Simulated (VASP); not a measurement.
# Rb (P6/mmm) in VASP: a series of runs

Rb is run at these levels: BLYP; tasks: single point.

Everything below comes from runs of VASP 6.6.1. Logs are shortened: lines on timing, memory, paths and dates and some standing lists are left out, and cuts for length are marked.

## Step 1: The cell of the first run

Symmetry: P6/mmm, No. 191, hexagonal system. Conventional cell: a = 8.220 Å, b = 8.220 Å, c = 4.939 Å, α = 90.00°, β = 90.00°, γ = 120.00°.

This isn't the form of Rb at room conditions, which is bcc.

## Step 2: Single point, BLYP

INCAR

```
SYSTEM = Rb
AGGAC = 1.0
AGGAX = 1.0
ALDAC = 0.0
ALDAX = 1.0
ALGO = Normal
EDIFF = 1E-6
ENCUT = 520
GGA = B5
ISIF = 2
ISMEAR = -1
LASPH = .True.
LCHARG = .True.
LELF = .True.
LREAL = .False.
LVHAR = .True.
LWAVE = .False.
NBANDS = 20
NELM = 100
PREC = Accurate
SIGMA = 0.1
```

KPOINTS

```
k-points
0
Gamma
  6 6 9
  0 0 0
```

POSCAR

```
Rb
1.0
    8.2199132229      0.0000000000      0.0000000000
   -4.1099566115      7.1186536679      0.0000000000
    0.0000000000      0.0000000000      4.9393614309
Rb
3
Direct
    1.0000000000      0.0000000000      1.0000000000
    0.3333333333      0.6666666667      0.5000000000
    0.6666666667      0.3333333333      0.5000000000
```

Potentials or basis: VASP PAW PBE potentials, release 64 (Rb_sv).

The run is started by

```bash
$ cat potpaw_PBE.64/Rb_sv/POTCAR > POTCAR
$ mpirun -np 1 vasp_std > vasp.out
```

OUTCAR:

```text
SYSTEM = Rb
   EDIFF = 1E-6
   ENCUT = 520
   GGA = B5
   ISIF = 2
   ISMEAR = -1
   LASPH = .True.
   LREAL = .False.
   NELM = 100
   PREC = Accurate

 ion  position               nearest neighbor table
   1  0.000  0.000  0.000-   2 5.35   3 5.35   2 5.35   3 5.35   2 5.35   2 5.35   3 5.35   3 5.35
                             3 5.35   3 5.35   2 5.35   2 5.35
   2  0.333  0.667  0.500-   3 4.75   3 4.75   3 4.75   1 5.35   1 5.35   1 5.35   1 5.35   1 5.35
                             1 5.35
   3  0.667  0.333  0.500-   2 4.75   2 4.75   2 4.75   1 5.35   1 5.35   1 5.35   1 5.35   1 5.35
                             1 5.35

  LATTYP: Found a hexagonal cell.
 ALAT       =     8.2199132229
 C/A-ratio  =     0.6009018948

  Lattice vectors:

 A1 = (   8.2199132229,   0.0000000000,   0.0000000000)
 A2 = (  -4.1099566115,   7.1186536679,   0.0000000000)
 A3 = (   0.0000000000,   0.0000000000,   4.9393614309)

Analysis of symmetry for initial positions (statically):
=====================================================================
 Subroutine PRICEL returns:
 Original cell was already a primitive cell.

 Routine SETGRP: Setting up the symmetry group for a
 hexagonal supercell.

 Subroutine GETGRP returns: Found 24 space group operations
 (whereof 24 operations were pure point group operations)
 out of a pool of 24 trial point group operations.

The static configuration has the point symmetry D_6h.

Analysis of symmetry for dynamics (positions and initial velocities):
=====================================================================
 Subroutine PRICEL returns:
 Original cell was already a primitive cell.

 Routine SETGRP: Setting up the symmetry group for a
 hexagonal supercell.

 Subroutine GETGRP returns: Found 24 space group operations
 (whereof 24 operations were pure point group operations)
 out of a pool of 24 trial point group operations.

The dynamic configuration has the point symmetry D_6h.

 Subroutine INISYM returns: Found 24 space group operations
 (whereof 24 operations are pure point group operations),
 and found     1 'primitive' translations

----------------------------------------------------------------------------------------

                                     Primitive cell

  volume of cell :     289.0253

  direct lattice vectors                    reciprocal lattice vectors
     8.219913223  0.000000000  0.000000000     0.121655786  0.070238001  0.000000000
    -4.109956612  7.118653668  0.000000000     0.000000000  0.140476001  0.000000000
     0.000000000  0.000000000  4.939361431     0.000000000  0.000000000  0.202455320

  length of vectors
     8.219913223  8.219913223  4.939361431     0.140476001  0.140476001  0.202455320

  position of ions in fractional coordinates (direct lattice)
     0.000000000  0.000000000  0.000000000
     0.333333333  0.666666667  0.500000000
     0.666666667  0.333333333  0.500000000

  ion indices of the primitive-cell ions
   primitive index   ion index
                 1           1
                 2           2
                 3           3

----------------------------------------------------------------------------------------

 KPOINTS: k-points

Automatic generation of k-mesh.
 Grid dimensions read from file:
 generate k-points for:    6    6    9

 Generating k-lattice:

  Cartesian coordinates                     Fractional coordinates (reciprocal lattice)
     0.020275964  0.011706333  0.000000000     0.166666667  0.000000000  0.000000000
     0.000000000  0.023412667  0.000000000     0.000000000  0.166666667  0.000000000
     0.000000000  0.000000000  0.022495036     0.000000000  0.000000000  0.111111111

  Length of vectors
     0.023412667  0.023412667  0.022495036

  Shift w.r.t. Gamma in fractional coordinates (k-lattice)
     0.000000000  0.000000000  0.000000000

 Subroutine IBZKPT returns following result:
 ===========================================

 Found     35 irreducible k-points:

 Following reciprocal coordinates:
            Coordinates               Weight
  0.000000  0.000000  0.000000      1.000000
  0.166667  0.000000  0.000000      6.000000
  0.333333  0.000000  0.000000      6.000000
  0.500000  0.000000  0.000000      3.000000
  0.166667  0.166667  0.000000      6.000000
  0.333333  0.166667  0.000000     12.000000
[... 16 lines left out ...]
  0.166667  0.000000  0.333333     12.000000
  0.333333  0.000000  0.333333     12.000000
 [... further k-points ...]
   k-points           NKPTS =     35   k-points in BZ     NKDIM =     35   number of bands    NBANDS=     20
   number of dos      NEDOS =    301   number of ions     NIONS =      3
   total plane-waves  NPLWV = 163840
   dimension x,y,z NGX =    64 NGY =   64 NGZ =   40
   dimension x,y,z NGXF=   128 NGYF=  128 NGZF=   80
   ions per type =               3
   NGX,Y,Z   is equivalent  to a cutoff of  12.94, 12.94, 13.46 a.u.
   NGXF,Y,Z  is equivalent  to a cutoff of  25.89, 25.89, 26.93 a.u.
 SYSTEM =  Rb
   PREC   = accura    normal or accurate (medium, high low for compatibility)
   ISTART =      0    job   : 0-new  1-cont  2-samecut
   ICHARG =      2    charge: 1-file 2-atom 10-const
   ISPIN  =      1    spin polarized calculation?
   LNONCOLLINEAR =      F non collinear calculations
   LSORBIT =      F    spin-orbit coupling
   LASPH  =      T    aspherical Exc in radial PAW
   ENCUT  =  520.0 eV  38.22 Ry    6.18 a.u.  15.28 15.28  9.18*2*pi/ulx,y,z
   NELM   =    100;   NELMIN=  2; NELMDL= -5     # of ELM steps
   EDIFF  = 0.1E-05   stopping-criterion for ELM
   LREAL  =      F    real-space projection
   EDIFFG = 0.1E-04   stopping-criterion for IOM
   NSW    =      0    number of steps for IOM
   IBRION =     -1    ionic relax: 0-MD 1-quasi-New 2-CG
   NFREE  =      0    steps in history (QN), initial steepest desc. (CG)
   ISIF   =      2    stress and relaxation
   ISYM   =      2    0-nonsym 1-usesym 2-fastsym
   POTIM  = 0.5000    time-step for ionic-motion
   TEBEG  =    0.0;   TEEND  =   0.0 temperature during run
   PSTRESS=    0.0 pullay stress
   NELECT =      27.0000    total number of electrons
   NUPDOWN=      -1.0000    fix difference up-down
   EMIN   =  10.00;   EMAX   =-10.00  energy-range for DOS
   EFERMI =   0.00;   METHOD = LEGACY
   ISMEAR =    -1;   SIGMA  =   0.10  broadening in eV -4-tet -1-fermi 0-gaus
   EFERMI_NEDOS =   21; number of points for ismear=-14 and -15
   IALGO  =     38    algorithm
   IMIX   =      4    mixing-type and parameters
     AMIX     =   0.40;   BMIX     =  1.00
     AMIX_MAG =   1.60;   BMIX_MAG =  1.00
  volume/ion in A,a.u.               =      96.34       650.15
  Fermi-wavevector in a.u.,A,eV,Ry     =   0.742821  1.403728  7.507462  0.551783
  Thomas-Fermi vector in A             =   1.837790
   LORBIT       =      0    0 simple, 1 ext, 2 COOP (PROOUT), +10 PAW based schemes
   GGA     = B5    functional components
   LHFCALC =     F    Hartree Fock is set to
   AEXX    =    0.0000 exact exchange contribution
   IVDW    =     0    specifies the selected vdW correction
   LEPSILON=     F    determine dielectric tensor
   LRPA    =     F    only Hartree local field effects (RPA)
 non-spin polarized calculation
  energy-cutoff  :      520.00
  volume of cell :      289.03
 maximum number of plane-waves:      7818
 NGX is ok and might be reduce to    64

 number of electron      27.0000000 magnetization

 Free energy of the ion-electron system (eV)
  ---------------------------------------------------
  ext. energy  EPLUGINS =         0.00000000
  ---------------------------------------------------
  free energy    TOTEN  =        -1.83878609 eV

  energy without entropy =       -1.74578743  energy(sigma->0) =       -1.79228676

 E-fermi :   0.3183     XC(G=0):  -4.9262

 val. band max:        0.3129102956   @ k =   0.1667   0.1667   0.0000
 cond. band min:       0.3282169728   @ k =   0.1667   0.1667   0.0000
 fundamental gap:      0.0153066772
 Fermi energy:         0.3183272065

 k-point     1 :       0.0000    0.0000    0.0000
  band No.  band energies     occupation
      1     -28.7411      2.00000
      2     -28.7365      2.00000
      3     -28.7085      2.00000
      4     -12.9093      2.00000
      5     -12.9093      2.00000
      6     -12.8661      2.00000
[... 12 lines left out ...]
     19       1.4521      0.00002
     20       3.1568      0.00000

 k-point     2 :       0.1667    0.0000    0.0000
  band No.  band energies     occupation
      1     -28.7408      2.00000
      2     -28.7367      2.00000
      3     -28.7085      2.00000
      4     -12.9128      2.00000
      5     -12.9083      2.00000
      6     -12.8611      2.00000
[... 12 lines left out ...]
     19       2.1604      0.00000
     20       3.2573      0.00000

 k-point     3 :       0.3333    0.0000    0.0000
  band No.  band energies     occupation
      1     -28.7401      2.00000
      2     -28.7374      2.00000
      3     -28.7085      2.00000
      4     -12.9185      2.00000
      5     -12.9018      2.00000
      6     -12.8583      2.00000
[... 12 lines left out ...]
     19       2.6900      0.00000
     20       3.1338      0.00000

 k-point     4 :       0.5000    0.0000    0.0000
  band No.  band energies     occupation
      1     -28.7395      2.00000
      2     -28.7380      2.00000
      3     -28.7085      2.00000
      4     -12.9209      2.00000
      5     -12.8939      2.00000
      6     -12.8681      2.00000
[... 429 lines left out ...]
 k-point    23 :       0.1667    0.0000    0.3333
  band No.  band energies     occupation
      1     -28.7395      2.00000
      2     -28.7354      2.00000
      3     -28.7072      2.00000
      4     -12.9059      2.00000
      5     -12.9031      2.00000
      6     -12.9012      2.00000
[... 12 lines left out ...]
     19       2.6338      0.00000
     20       2.9351      0.00000

 k-point    24 :       0.3333    0.0000    0.3333
  band No.  band energies     occupation
      1     -28.7388      2.00000
      2     -28.7361      2.00000
      3     -28.7072      2.00000
      4     -12.9091      2.00000
      5     -12.9022      2.00000
      6     -12.8965      2.00000
[... 12 lines left out ...]
     19       2.2247      0.00000
     20       2.8904      0.00000

 [... further k-points ...]

------------------------ aborting loop because EDIFF is reached ----------------------------------------

  FORCE on cell =-STRESS in cart. coord.  units (eV):
  Direction    XX          YY          ZZ          XY          YZ          ZX
  --------------------------------------------------------------------------------------
  -------------------------------------------------------------------------------------
  Total        0.0210506      0.0210506      0.0125112     -0.0000000      0.0000000      0.0000000
  in kB        0.1166917      0.1166917      0.0693546     -0.0000000      0.0000000      0.0000000
  external PRESSURE =       0.1009127 kB  Pullay stress =       0.0000000 kB

 VOLUME and BASIS-vectors are now :
 -----------------------------------------------------------------------------
  energy-cutoff  :      520.00
  volume of cell :      289.03
      direct lattice vectors                 reciprocal lattice vectors
     8.219913223  0.000000000  0.000000000     0.121655786  0.070238001  0.000000000
    -4.109956612  7.118653668  0.000000000     0.000000000  0.140476001  0.000000000
     0.000000000  0.000000000  4.939361431     0.000000000  0.000000000  0.202455320

 POSITION                                       TOTAL-FORCE (eV/Angst)
 -----------------------------------------------------------------------------------
      0.00000      0.00000      0.00000         0.000000      0.000000      0.000000
     -0.00000      4.74577      2.46968         0.000000     -0.000000      0.000000
      4.10996      2.37288      2.46968        -0.000000      0.000000      0.000000
 -----------------------------------------------------------------------------------
    total drift:                                0.000000     -0.000000      0.000000

  FREE ENERGIE OF THE ION-ELECTRON SYSTEM (eV)
  ---------------------------------------------------
  free  energy   TOTEN  =        -1.8387860915 eV

  energy  without entropy=       -1.7457874285  energy(sigma->0) =       -1.79228676
```

It took 2.4 min on 1 thread of Intel Xeon Platinum 8488C (Sapphire Rapids), shared host; peak memory 0.48 GiB.

Results:

```yaml
Free_energy: -1.8388 eV
Pressure: 0.0 GPa
Band_gap_on_the_k_mesh: zero (an odd number of electrons rules out a gap without spin polarisation)
```

Levels at points of the mesh, in eV from the Fermi level:
```
           k point  band 11  band 12  band 13  band 14  band 15  band 16
(0.00, 0.00, 0.00)   -13.15   -13.13    -1.90     1.01     1.11     1.11
(0.50, 0.00, 0.00)   -13.16   -13.13    -1.01    -1.01     0.17     0.83
```

Caveat: the PAW data sets were made with another functional, which shifts forces and pressure a little.

## Step 3: Single point, BLYP (100.20 Å³/atom)

This run uses another cell than the first one, of 100.20 Å³/atom.

INCAR

```
SYSTEM = Rb
  PREC = Accurate
  ENCUT = 520
  EDIFF = 1E-6
  ISMEAR = -1
  SIGMA = 0.1
  LREAL = .False.
  LASPH = .True.
  NELM = 100
  ALGO = Normal
  ISIF = 2
  LWAVE = .False.
  LCHARG = .True.
  GGA = B5
  ALDAX = 1.0
  AGGAX = 1.0
  AGGAC = 1.0
  ALDAC = 0.0
  LELF = .True.
  LVHAR = .True.
  NBANDS = 20
```

KPOINTS

```
regular mesh
0
Gamma
  6 6 9
  0 0 0
```

POSCAR

```
Rb
1.0
    8.3280823804      0.0000000000      0.0000000000
   -4.1640411902      7.2123309062      0.0000000000
    0.0000000000      0.0000000000      5.0043604826
Rb
3
Direct
    1.0000000000      0.0000000000      1.0000000000
    0.3333333333      0.6666666667      0.5000000000
    0.6666666667      0.3333333333      0.5000000000
```

Potentials or basis: VASP PAW PBE potentials, release 64 (Rb_sv).

The run is started by

```bash
$ cat potpaw_PBE.64/Rb_sv/POTCAR > POTCAR
$ mpirun -np 1 vasp_std > vasp.out
```

OUTCAR:

```text
SYSTEM = Rb
   PREC = Accurate
   ENCUT = 520
   EDIFF = 1E-6
   ISMEAR = -1
   LREAL = .False.
   LASPH = .True.
   NELM = 100
   ISIF = 2
   GGA = B5

 ion  position               nearest neighbor table
   1  0.000  0.000  0.000-   2 5.42   3 5.42   2 5.42   3 5.42   2 5.42   2 5.42   3 5.42   3 5.42
                             3 5.42   3 5.42   2 5.42   2 5.42
   2  0.333  0.667  0.500-   3 4.81   3 4.81   3 4.81   1 5.42   1 5.42   1 5.42   1 5.42   1 5.42
                             1 5.42
   3  0.667  0.333  0.500-   2 4.81   2 4.81   2 4.81   1 5.42   1 5.42   1 5.42   1 5.42   1 5.42
                             1 5.42

  LATTYP: Found a hexagonal cell.
 ALAT       =     8.3280823804
 C/A-ratio  =     0.6009018948

  Lattice vectors:

 A1 = (   8.3280823804,   0.0000000000,   0.0000000000)
 A2 = (  -4.1640411902,   7.2123309062,   0.0000000000)
 A3 = (   0.0000000000,   0.0000000000,   5.0043604826)

Analysis of symmetry for initial positions (statically):
=====================================================================
 Subroutine PRICEL returns:
 Original cell was already a primitive cell.

 Routine SETGRP: Setting up the symmetry group for a
 hexagonal supercell.
[... 168 lines left out ...]

 E-fermi :   0.2339     XC(G=0):  -4.8337

 val. band max:        0.2289111816   @ k =   0.1667   0.1667   0.0000
 cond. band min:       0.2429516255   @ k =   0.1667   0.1667   0.0000
 fundamental gap:      0.0140404440
 Fermi energy:         0.2338581288

 k-point     1 :       0.0000    0.0000    0.0000
  band No.  band energies     occupation
      1     -28.8392      2.00000
      2     -28.8353      2.00000
      3     -28.8177      2.00000
      4     -13.0013      2.00000
      5     -13.0013      2.00000
      6     -12.9672      2.00000
[... 541 lines left out ...]
     19       2.1142      0.00000
     20       2.7705      0.00000

 [... further k-points ...]

------------------------ aborting loop because EDIFF is reached ----------------------------------------

  FORCE on cell =-STRESS in cart. coord.  units (eV):
  Direction    XX          YY          ZZ          XY          YZ          ZX
  --------------------------------------------------------------------------------------
  -------------------------------------------------------------------------------------
  Total       -0.1332255     -0.1332255     -0.1312016      0.0000000      0.0000000      0.0000000
  in kB       -0.7101153     -0.7101153     -0.6993272      0.0000000      0.0000000      0.0000000
  external PRESSURE =      -0.7065192 kB  Pullay stress =       0.0000000 kB

 VOLUME and BASIS-vectors are now :
 -----------------------------------------------------------------------------
  energy-cutoff  :      520.00
  volume of cell :      300.59
      direct lattice vectors                 reciprocal lattice vectors
     8.328082380  0.000000000  0.000000000     0.120075661  0.069325715  0.000000000
    -4.164041190  7.212330906  0.000000000     0.000000000  0.138651431  0.000000000
     0.000000000  0.000000000  5.004360483     0.000000000  0.000000000  0.199825733

 POSITION                                       TOTAL-FORCE (eV/Angst)
 -----------------------------------------------------------------------------------
      0.00000      0.00000      0.00000        -0.000000      0.000000      0.000000
     -0.00000      4.80822      2.50218        -0.000000     -0.000000     -0.000000
      4.16404      2.40411      2.50218         0.000000      0.000000      0.000000
 -----------------------------------------------------------------------------------
    total drift:                                0.000000     -0.000000      0.000000

  FREE ENERGIE OF THE ION-ELECTRON SYSTEM (eV)
  ---------------------------------------------------
  free  energy   TOTEN  =        -1.8367247624 eV

  energy  without entropy=       -1.7424189965  energy(sigma->0) =       -1.78957188
```

Wall time 3 min (1 thread of Intel Xeon Platinum 8488C (Sapphire Rapids), shared host); peak memory 0.49 GiB.

Results:

```yaml
Free_energy: -1.8367 eV
Pressure: -0.1 GPa
Band_gap_on_the_k_mesh: zero (an odd number of electrons rules out a gap without spin polarisation)
```

Caveat: the PAW data sets were made with another functional, which shifts forces and pressure a little.
